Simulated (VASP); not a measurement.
# MgS (Niningerite) (Fm-3m) in VASP: a series of runs

The runs below take MgS (Niningerite) through dielectric tensor, density of states, vibrations by perturbation theory, elastic constants, with LDA, PBEsol, PBE.

Program: VASP 6.6.1. These are calculated values, not measurements. Logs are shortened: lines on timing, memory, paths and dates and some standing lists are left out, and cuts for length are marked.

## Step 1: The cell of the first run

The structure is cubic, space group Fm-3m (No. 225). Conventional cell: a = 5.203 Å, b = 5.203 Å, c = 5.203 Å, α = 90.00°, β = 90.00°, γ = 90.00°. Within 3.4 Å of S (site symmetry m-3m) lie 6 Mg at 2.60 Å. Mg (site symmetry m-3m) has 6 S at 2.60 Å within 3.4 Å.

## Step 2: Dielectric tensor, LDA

Contents of INCAR:

```
PREC     = Accurate       # precision mode
ENCUT    = 520            # plane-wave cutoff, eV
EDIFF    = 1E-8           # SCF threshold, eV
ISMEAR   = 0              # smearing method
SIGMA    = 0.01           # smearing width, eV
LREAL    = F              # projectors in reciprocal space
LASPH    = T              # aspherical terms in the spheres
NELM     = 100            # most SCF steps
ALGO     = Normal         # electronic algorithm
ISIF     = 2              # what is computed and relaxed
LWAVE    = F              # write WAVECAR
LCHARG   = F              # write CHGCAR
GGA      = CA             # functional
LEPSILON = T              # dielectric tensor by DFPT
```

Contents of KPOINTS:

```
Automatic mesh
0
Gamma
  9 9 9
```

Contents of POSCAR:

```
MgS
1.0
    0.0000000000      2.6016500000      2.6016500000
    2.6016500000      0.0000000000      2.6016500000
    2.6016500000      2.6016500000      0.0000000000
S Mg
1 1
Direct
    0.5000000000      0.5000000000      0.5000000000
    0.0000000000      0.0000000000      0.0000000000
```

Potentials or basis: VASP PAW LDA potentials, release 64 (S, Mg).

Launch:

```
cat potpaw_LDA.64/S/POTCAR potpaw_LDA.64/Mg/POTCAR > POTCAR
mpirun -np 1 vasp_std > vasp.out
```

OUTCAR:

```text
PREC = Accurate
   ENCUT = 520
   EDIFF = 1E-8
   ISMEAR = 0
   LREAL = F
   LASPH = T
   NELM = 100
   ISIF = 2
   GGA = CA
   LEPSILON = T

 ion  position               nearest neighbor table
   1  0.500  0.500  0.500-   2 2.60   2 2.60   2 2.60   2 2.60   2 2.60   2 2.60
   2  0.000  0.000  0.000-   1 2.60   1 2.60   1 2.60   1 2.60   1 2.60   1 2.60

  LATTYP: Found a face centered cubic cell.
 ALAT       =     5.2033000000

  Lattice vectors:

 A1 = (   0.0000000000,   2.6016500000,   2.6016500000)
 A2 = (   2.6016500000,   0.0000000000,   2.6016500000)
 A3 = (   2.6016500000,   2.6016500000,   0.0000000000)

Analysis of symmetry for initial positions (statically):
[... 33 lines left out ...]
                                     Primitive cell

  volume of cell :      35.2190

  direct lattice vectors                    reciprocal lattice vectors
     0.000000000  2.601650000  2.601650000    -0.192185728  0.192185728  0.192185728
     2.601650000  0.000000000  2.601650000     0.192185728 -0.192185728  0.192185728
     2.601650000  2.601650000  0.000000000     0.192185728  0.192185728 -0.192185728

  length of vectors
     3.679288715  3.679288715  3.679288715     0.332875446  0.332875446  0.332875446

  position of ions in fractional coordinates (direct lattice)
[... 8 lines left out ...]
----------------------------------------------------------------------------------------

 KPOINTS: Automatic mesh

Automatic generation of k-mesh.
 Grid dimensions read from file:
 generate k-points for:    9    9    9

 Generating k-lattice:

  Cartesian coordinates                     Fractional coordinates (reciprocal lattice)
    -0.021353970  0.021353970  0.021353970     0.111111111  0.000000000  0.000000000
     0.021353970 -0.021353970  0.021353970     0.000000000  0.111111111  0.000000000
     0.021353970  0.021353970 -0.021353970     0.000000000  0.000000000  0.111111111

  Length of vectors
     0.036986161  0.036986161  0.036986161

  Shift w.r.t. Gamma in fractional coordinates (k-lattice)
     0.000000000  0.000000000  0.000000000

 Subroutine IBZKPT returns following result:
 ===========================================

 Found     35 irreducible k-points:
[... 374 lines left out ...]
     0.000000000  2.601650000  2.601650000    -0.192185728  0.192185728  0.192185728
     2.601650000  0.000000000  2.601650000     0.192185728 -0.192185728  0.192185728
     2.601650000  2.601650000  0.000000000     0.192185728  0.192185728 -0.192185728

 POSITION                                       TOTAL-FORCE (eV/Angst)
 -----------------------------------------------------------------------------------
      2.60165      2.60165      2.60165        -0.000000     -0.000000     -0.000000
      0.00000      0.00000      0.00000         0.000000      0.000000      0.000000
 -----------------------------------------------------------------------------------
    total drift:                                0.000000      0.000000      0.000000

  FREE ENERGIE OF THE ION-ELECTRON SYSTEM (eV)
  ---------------------------------------------------
  free  energy   TOTEN  =        -9.5715127825 eV

  energy  without entropy=       -9.5715127825  energy(sigma->0) =       -9.57151278

 HEAD OF MICROSCOPIC STATIC DIELECTRIC TENSOR (INDEPENDENT PARTICLE, excluding Hartree and local field effects)
 ------------------------------------------------------
           6.194410    -0.000000     0.000000
          -0.000000     6.194410    -0.000000
           0.000000    -0.000000     6.194410
 ------------------------------------------------------

 Free energy of the ion-electron system (eV)
  ---------------------------------------------------
  ---------------------------------------------------
  free energy    TOTEN  =        -0.47746576 eV

  energy without entropy =       -0.47746576

------------------------ aborting loop because EDIFF is reached ----------------------------------------

--------------------------------------- Ionic step        2  -------------------------------------------

------------------------ aborting loop because EDIFF is reached ----------------------------------------

--------------------------------------- Ionic step        3  -------------------------------------------

 Free energy of the ion-electron system (eV)
  ---------------------------------------------------
  ---------------------------------------------------
  free energy    TOTEN  =        -0.47746574 eV

  energy without entropy =       -0.47746574

------------------------ aborting loop because EDIFF is reached ----------------------------------------

 PIEZOELECTRIC TENSOR FIELD DIRECTION 3  (e Angst)
 -----------------------------------------------------------------------------
    -0.00003  0.00000 -0.00000           (  0.00001  0.00000 -0.00000)
     0.00000 -0.00003  0.00000           (  0.00000  0.00001  0.00000)
    -0.00000  0.00000 -0.00150           ( -0.00000  0.00000  0.00000)

 PIEZOELECTRIC TENSOR FIELD DIRECTION 3  (C/m^2)
 -----------------------------------------------------------------------------
    -0.00002  0.00000 -0.00000
     0.00000 -0.00002  0.00000
    -0.00000  0.00000 -0.00068

 MACROSCOPIC STATIC DIELECTRIC TENSOR (including local field effects in DFT)
 ------------------------------------------------------
           5.552751     0.000000     0.000000
          -0.000000     5.552751    -0.000000
          -0.000000     0.000000     5.552751
 ------------------------------------------------------

 PIEZOELECTRIC TENSOR (including local field effects)  for field in x, y, z        (e  Angst)
          XX          YY          ZZ          XY          YZ          ZX
  --------------------------------------------------------------------------------
  x     0.00000     0.00000     0.00000     0.00000     0.00000     0.00000
  y     0.00000     0.00000     0.00000     0.00000     0.00000     0.00000
  z     0.00000     0.00000     0.00000     0.00000     0.00000     0.00000

 PIEZOELECTRIC TENSOR (including local field effects)  for field in x, y, z        (C/m^2)
          XX          YY          ZZ          XY          YZ          ZX
  --------------------------------------------------------------------------------
  x     0.00000     0.00000     0.00000     0.00000     0.00000     0.00000
  y     0.00000     0.00000     0.00000     0.00000     0.00000     0.00000
  z     0.00000     0.00000     0.00000     0.00000     0.00000     0.00000

 BORN EFFECTIVE CHARGES (including local field effects) (in |e|, cummulative output)
 ---------------------------------------------------------------------------------
 ion    1
    1    -2.33145     0.00000     0.00000
    2     0.00000    -2.33145    -0.00000
    3     0.00000     0.00000    -2.33145
 ion    2
    1     2.33145    -0.00000    -0.00000
    2     0.00000     2.33145     0.00000
    3    -0.00000    -0.00000     2.33145
```

OSZICAR:

```text
N       E                     dE             d eps       ncg     rms          rms(c)
DAV:   1     0.215865052735E+02    0.21587E+02   -0.36791E+03   568   0.805E+02
[... 12 lines left out ...]
RMM:   5    -0.477107574702E+00   -0.96550E-02   -0.12627E-03  1924   0.263E-01    0.528E-02
RMM:   6    -0.477065165011E+00    0.42410E-04   -0.32374E-05  2038   0.429E-02    0.314E-02
RMM:   7    -0.477388402823E+00   -0.32324E-03   -0.40098E-05  1998   0.365E-02    0.101E-02
RMM:   8    -0.477465246033E+00   -0.76843E-04   -0.27813E-06  1992   0.115E-02    0.312E-03
RMM:   9    -0.477452623732E+00    0.12622E-04   -0.19273E-07  2130   0.193E-03    0.543E-04
RMM:  10    -0.477466249496E+00   -0.13626E-04    0.13408E-06  2111   0.455E-04    0.171E-04
RMM:  11    -0.477465090648E+00    0.11588E-05   -0.28600E-07  1869   0.112E-04    0.407E-05
RMM:  12    -0.477465742543E+00   -0.65190E-06   -0.10257E-07   877   0.477E-05    0.938E-06
```

It took 66 s on 1 thread of AMD EPYC 9R45 (Zen 5), shared host; peak memory 0.17 GiB.

What came out:

| Quantity | Value |
| --- | --- |
| Band gap on the k mesh | 2.69 eV, indirect (least direct gap 3.49 eV) |
| Electronic dielectric tensor (diagonal) | 5.55 |
| Born charges (mean of the diagonal) | S -2.33; Mg +2.33 e |

Levels at points of the mesh, in eV from the valence-band top:
```
           k point  band 2  band 3  band 4  band 5  band 6  band 7
(0.00, 0.00, 0.00)    0.00    0.00    0.00    3.49    7.84    7.84
```

Electronic dielectric tensor:
```
5.55 0.00 0.00
0.00 5.55 0.00
0.00 0.00 5.55
```

Born effective charge tensors (e):
atom 1, S
```
-2.33  0.00  0.00
 0.00 -2.33  0.00
 0.00  0.00 -2.33
```
atom 2, Mg
```
2.33 0.00 0.00
0.00 2.33 0.00
0.00 0.00 2.33
```

A k mesh can miss the band edges.

## Step 3: Density of states, PBEsol

POSCAR is that of step 2.

Contents of INCAR.step1:

```
SYSTEM = MgS
PREC = Accurate
ENCUT = 520
EDIFF = 1E-7
ISMEAR = -1
SIGMA = 0.01
LREAL = .FALSE.
LASPH = .TRUE.
NELM = 80
ALGO = Normal
ISIF = 2
LWAVE = .FALSE.
LCHARG = .TRUE.
GGA = PS
NBANDS = 11
```

Contents of KPOINTS.step1:

```
Automatic mesh
0
G
  9 9 9
  0 0 0
```

Contents of INCAR.step2:

```
SYSTEM = MgS
PREC = Accurate
ENCUT = 520
EDIFF = 1E-7
ISMEAR = -5
SIGMA = 0.01
LREAL = .FALSE.
LASPH = .TRUE.
NELM = 80
ALGO = Normal
ISIF = 2
LWAVE = .FALSE.
LCHARG = .FALSE.
GGA = PS
LORBIT = 11
NEDOS = 2001
ICHARG = 11
```

Contents of KPOINTS.step2:

```
Automatic mesh
0
G
  14 14 14
  0 0 0
```

Potentials or basis: VASP PAW PBE potentials, release 64 (S, Mg).

Launch:

```
cat potpaw_PBE.64/S/POTCAR potpaw_PBE.64/Mg/POTCAR > POTCAR
cp INCAR.step1 INCAR
cp KPOINTS.step1 KPOINTS
mpirun -np 1 vasp_std > vasp.out
cp INCAR.step2 INCAR
cp KPOINTS.step2 KPOINTS
mpirun -np 1 vasp_std > vasp.out
```

Wall time 28 s (1 thread of Intel Xeon 6975P-C, shared host); peak memory 0.17 GiB.

It converged, with:

```
Valence electrons inside the program's atomic spheres : S 3.79; Mg 0.31
```

Levels at points of the mesh, in eV from the valence-band top:
| k point | band 1 | band 2 | band 3 | band 4 | band 5 | band 6 | band 7 | band 8 |
| --- | --- | --- | --- | --- | --- | --- | --- | --- |
| (0.00, 0.00, 0.00) | -12.68 | 0.00 | 0.00 | 0.00 | 3.59 | 7.85 | 7.85 | 7.85 |
| (0.50, 0.00, 0.00) | -11.36 | -4.89 | -0.60 | -0.60 | 4.40 | 6.83 | 6.83 | 10.07 |
| (0.50, 0.50, 0.00) | -10.98 | -4.26 | -1.71 | -1.71 | 2.70 | 4.24 | 11.87 | 12.83 |

Caveat: the PAW data sets were made with another functional, which shifts forces and pressure a little.

## Step 4: Vibrations by perturbation theory, PBE

Contents of INCAR:

```
PREC = Accurate
ENCUT = 520
EDIFF = 1E-8
ISMEAR = 0
SIGMA = 0.01
LREAL = F
LASPH = T
NELM = 80
ALGO = Normal
ISIF = 2
LWAVE = F
LCHARG = F
GGA = PE
NBANDS = 11
IBRION = 8
NSW = 1
LEPSILON = T
```

Contents of KPOINTS:

```
regular mesh
0
Gamma
  7 7 7
```

POSCAR is that of step 3.

Potentials or basis: VASP PAW PBE potentials, release 64 (S, Mg).

Launch:

```
cat potpaw_PBE.64/S/POTCAR potpaw_PBE.64/Mg/POTCAR > POTCAR
mpirun -np 1 vasp_std > vasp.out
```

OUTCAR:

```text
PREC = Accurate
   ENCUT = 520
   EDIFF = 1E-8
   ISMEAR = 0
   LREAL = F
   LASPH = T
   NELM = 80
   ISIF = 2
   GGA = PE
   IBRION = 8
   NSW = 1
   LEPSILON = T

 ion  position               nearest neighbor table
   1  0.500  0.500  0.500-   2 2.60   2 2.60   2 2.60   2 2.60   2 2.60   2 2.60
   2  0.000  0.000  0.000-   1 2.60   1 2.60   1 2.60   1 2.60   1 2.60   1 2.60

  LATTYP: Found a face centered cubic cell.
 ALAT       =     5.2033000000

  Lattice vectors:

 A1 = (   0.0000000000,   2.6016500000,   2.6016500000)
 A2 = (   2.6016500000,   0.0000000000,   2.6016500000)
 A3 = (   2.6016500000,   2.6016500000,   0.0000000000)

Analysis of symmetry for initial positions (statically):
[... 33 lines left out ...]
                                     Primitive cell

  volume of cell :      35.2190

[... 538 lines left out ...]
  z     0.00000     0.00000     0.00000     0.00000     0.00000     0.00000

 SECOND DERIVATIVES (NOT SYMMETRIZED)
 ------------------------------------
               1X          1Y          1Z          2X          2Y          2Z
  1X    -2.794860    0.000000    0.000000    2.794860    0.000000    0.000000
  1Y     0.000000   -2.794860    0.000000    0.000000    2.794860    0.000000
  1Z     0.000000    0.000000   -2.794860    0.000000    0.000000    2.794860
  2X     2.791788    0.000000    0.000000   -2.791788    0.000000    0.000000
  2Y     0.000000    2.791788    0.000000    0.000000   -2.791788    0.000000
  2Z     0.000000    0.000000    2.791788    0.000000    0.000000   -2.791788

 Eigenvectors and eigenvalues of the dynamical matrix
 ----------------------------------------------------

   1 f  =    7.026719 THz    44.150179 2PiTHz  234.386127 cm-1    29.060163 meV
             X         Y         Z           dx          dy          dz
      2.601650  2.601650  2.601650     0.656834   -0.000000   -0.000000
      0.000000  0.000000  0.000000    -0.754035    0.000000   -0.000000
[... 21 lines left out ...]
   6 f/i=    0.001914 THz     0.012026 2PiTHz    0.063847 cm-1     0.007916 meV
             X         Y         Z           dx          dy          dz
      2.601650  2.601650  2.601650     0.199561   -0.067824    0.723978
      0.000000  0.000000  0.000000     0.173836   -0.059081    0.630652

--------------------------------------------------------------------------------------------------------

 MACROSCOPIC STATIC DIELECTRIC TENSOR IONIC CONTRIBUTION
 ------------------------------------------------------
          10.037506     0.000000     0.000000
           0.000000    10.037506     0.000000
           0.000000     0.000000    10.037506
 ------------------------------------------------------

 ELASTIC MODULI CONTR FROM IONIC RELAXATION (kBar)
 Direction    XX          YY          ZZ          XY          YZ          ZX
 --------------------------------------------------------------------------------
 XX           0.0000      0.0000      0.0000      0.0000      0.0000      0.0000
 YY           0.0000      0.0000      0.0000      0.0000      0.0000      0.0000
 ZZ           0.0000      0.0000      0.0000      0.0000      0.0000      0.0000
 XY           0.0000      0.0000      0.0000      0.0000      0.0000      0.0000
 YZ           0.0000      0.0000      0.0000      0.0000      0.0000      0.0000
 ZX           0.0000      0.0000      0.0000      0.0000      0.0000      0.0000
 --------------------------------------------------------------------------------

 PIEZOELECTRIC TENSOR IONIC CONTR  for field in x, y, z        (C/m^2)
          XX          YY          ZZ          XY          YZ          ZX
  --------------------------------------------------------------------------------
  x     0.00000     0.00000     0.00000     0.00000     0.00000     0.00000
  y     0.00000     0.00000     0.00000     0.00000     0.00000     0.00000
  z     0.00000     0.00000     0.00000     0.00000     0.00000     0.00000
```

Wall time 1.9 min (1 thread of Intel Xeon Platinum 8488C (Sapphire Rapids), shared host); peak memory 0.2 GiB.

What came out:

| Quantity | Value |
| --- | --- |
| Electronic dielectric tensor (diagonal) | 5.46 |
| Born charges (mean of the diagonal) | S -2.34; Mg +2.34 e |
| Highest phonon frequency at Γ, LO-TO splitting left out | 234 cm⁻¹ |

Phonon frequencies in cm⁻¹ (negative: imaginary):
```
              q point        frequencies
(0.000, 0.000, 0.000)  0 0 0 234 234 234
```

Electronic dielectric tensor:
```
5.46 0.00 0.00
0.00 5.46 0.00
0.00 0.00 5.46
```

Born effective charge tensors (e):
atom 1, S
```
-2.34  0.00  0.00
 0.00 -2.34  0.00
 0.00  0.00 -2.34
```
atom 2, Mg
```
2.34 0.00 0.00
0.00 2.34 0.00
0.00 0.00 2.34
```

## Step 5: Elastic constants, PBE

Contents of INCAR:

```
SYSTEM = MgS
PREC = Accurate
ENCUT = 600
EDIFF = 1E-8
ISMEAR = 0
SIGMA = 0.01
LREAL = .False.
LASPH = .True.
NELM = 60
ALGO = Normal
ISIF = 3
LWAVE = .False.
LCHARG = .False.
GGA = PE
IBRION = 6
NFREE = 2
POTIM = 0.015
NSW = 1
```

Contents of KPOINTS:

```
Automatic mesh
0
Gamma
  7 7 7
  0 0 0
```

POSCAR is that of step 4.

Launch:

```
cat potpaw_PBE.64/S/POTCAR potpaw_PBE.64/Mg/POTCAR > POTCAR
mpirun -np 1 vasp_std > vasp.out
```

Wall time 4.3 min (1 thread of Intel Xeon Platinum 8488C (Sapphire Rapids), shared host); peak memory 0.23 GiB.

Results (log left out):

```
Elastic constants C11, C12, C44                         : 149, 43, 55 GPa
Voigt bulk modulus                                      : 79 GPa
Highest phonon frequency at Γ, LO-TO splitting left out : 234 cm⁻¹
```

Phonon frequencies in cm⁻¹ (negative: imaginary):
| q point | frequencies |
| --- | --- |
| (0.000, 0.000, 0.000) | 0 0 0 234 234 234 |

Elastic tensor in Voigt notation (GPa, in the Cartesian axes of the cell as first typed):
```
149  43  43   0   0   0
 43 149  43   0   0   0
 43  43 149   0   0   0
  0   0   0  55   0   0
  0   0   0   0  55   0
  0   0   0   0   0  55
```

Clamped-ion elastic tensor (GPa):
```
149  43  43   0   0   0
 43 149  43   0   0   0
 43  43 149   0   0   0
  0   0   0  55   0   0
  0   0   0   0  55   0
  0   0   0   0   0  55
```

On the elastic constants: the cell is under a pressure of 0.89 GPa, the mean of the first three numbers on the first "in kB" line of OUTCAR. By the convention of its IBRION = 6 tables, VASP leaves the pressure out of the nine constants of the upper-left block (C11, C12, …, C33). The slopes of stress against strain, which give the moduli and decide stability, include it. So 0.89 GPa was added to those nine, and the others, such as C44, are unchanged. That makes C11 149 GPa in place of 148, and the Voigt bulk modulus 79 GPa in place of 78.

## Step 6: Elastic constants, LDA

Contents of INCAR:

```
SYSTEM = MgS
PREC     = Accurate       ! precision mode
ENCUT    = 600            ! plane-wave cutoff, eV
EDIFF    = 1E-8           ! SCF threshold, eV
ISMEAR   = 0              ! smearing method
SIGMA    = 0.01           ! smearing width, eV
LREAL    = .FALSE.        ! projectors in reciprocal space
LASPH    = .TRUE.         ! aspherical terms in the spheres
NELM     = 60             ! most SCF steps
ALGO     = Normal         ! electronic algorithm
ISIF     = 3              ! what is computed and relaxed
LWAVE    = .FALSE.        ! write WAVECAR
LCHARG   = .FALSE.        ! write CHGCAR
NBANDS   = 11             ! bands
IBRION   = 6              ! ionic algorithm
NFREE    = 2            
POTIM    = 0.015          ! step
NSW      = 1              ! ionic steps
```

Contents of KPOINTS:

```
regular mesh
0
G
  7 7 7
  0 0 0
```

POSCAR is that of step 5.

Potentials or basis: VASP PAW LDA potentials, release 64 (S, Mg).

Launch:

```
cat potpaw_LDA.64/S/POTCAR potpaw_LDA.64/Mg/POTCAR > POTCAR
mpirun -np 1 vasp_std > vasp.out
```

It took 4.2 min on 1 thread of Intel Xeon 6975P-C, shared host; peak memory 0.23 GiB.

The run converged. Its results:

| Property | Result |
| --- | --- |
| Elastic constants C11, C12, C44 | 133, 37, 54 GPa |
| Voigt bulk modulus | 69 GPa |
| Highest phonon frequency at Γ, LO-TO splitting left out | 222 cm⁻¹ |

Phonon frequencies in cm⁻¹ (negative: imaginary):
```csv
q point,frequencies
"(0.000, 0.000, 0.000)",0 0 0 222 222 222
```

Elastic tensor in Voigt notation (GPa, in the Cartesian axes of the cell as first typed):
```
133  37  37   0   0   0
 37 133  37   0   0   0
 37  37 133   0   0   0
  0   0   0  54   0   0
  0   0   0   0  54   0
  0   0   0   0   0  54
```

Clamped-ion elastic tensor (GPa):
```
133  37  37   0   0   0
 37 133  37   0   0   0
 37  37 133   0   0   0
  0   0   0  54   0   0
  0   0   0   0  54   0
  0   0   0   0   0  54
```

On the elastic constants: here the cell is under a tension of 3.8 GPa (a pressure of −3.8 GPa), so 3.8 GPa was taken from the nine constants of the upper-left block (C11, C12, …, C33). That makes C11 133 GPa in place of 136, and the Voigt bulk modulus 69 GPa in place of 73.

Caveat: the cell is under stress, which shifts elastic constants.
